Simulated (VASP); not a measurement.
Runs of VASP 6.6.1 on SiC. The structure is that of space group F-43m (No. 216), or close to it. The cells are those of the table. 

```tsv
cell	gap on the mesh (eV)	pressure (GPa)
relaxed to 187.5 GPa from a = 2.703 Å, angles 60.0°, 2 atoms	(a)	187.5
relaxed to 75 GPa from a = 2.870 Å, angles 60.0°, 2 atoms	1.13	75.0
relaxed to 250 GPa from a = 2.639 Å, angles 60.0°, 2 atoms	0.78	250.0
relaxed to 75 GPa from a = 2.783 Å, angles 60.0°, 2 atoms	1.13	75.0
relaxed to 1e-06 GPa from a = 3.097 Å, angles 60.0°, 2 atoms	1.37	0.0
relaxed to 30 GPa from a = 2.982 Å, angles 60.0°, 2 atoms	1.26	30.0
```

Alike in all rows: task relaxation of cell and atoms; level PBE; potentials or basis VASP PAW PBE potentials, release 64 (Si, C); no spin polarisation; k mesh 16 × 16 × 16; cutoff (eV) 600; smearing gaussian 0.02 eV.

**Question.** Estimate the missing entries.

**Answer.** (a) 0.88.

Caveats: the cell is relaxed towards a set pressure, so the run minimises the enthalpy, not the energy; semilocal functionals underestimate gaps, and a narrow one can read as zero (at least some runs).

A k mesh can miss the band edges.

Run times: 6 timed runs behind this (PBE cell relaxation; inputs of 2 atoms) needed 28 to 79 s of wall time each (median 33 s), on one MPI rank of Intel Xeon (Emerald Rapids) or Intel Xeon 8481C. Launch command: `mpirun -np 1 vasp_std > vasp.out`. The hosts were shared with other jobs.
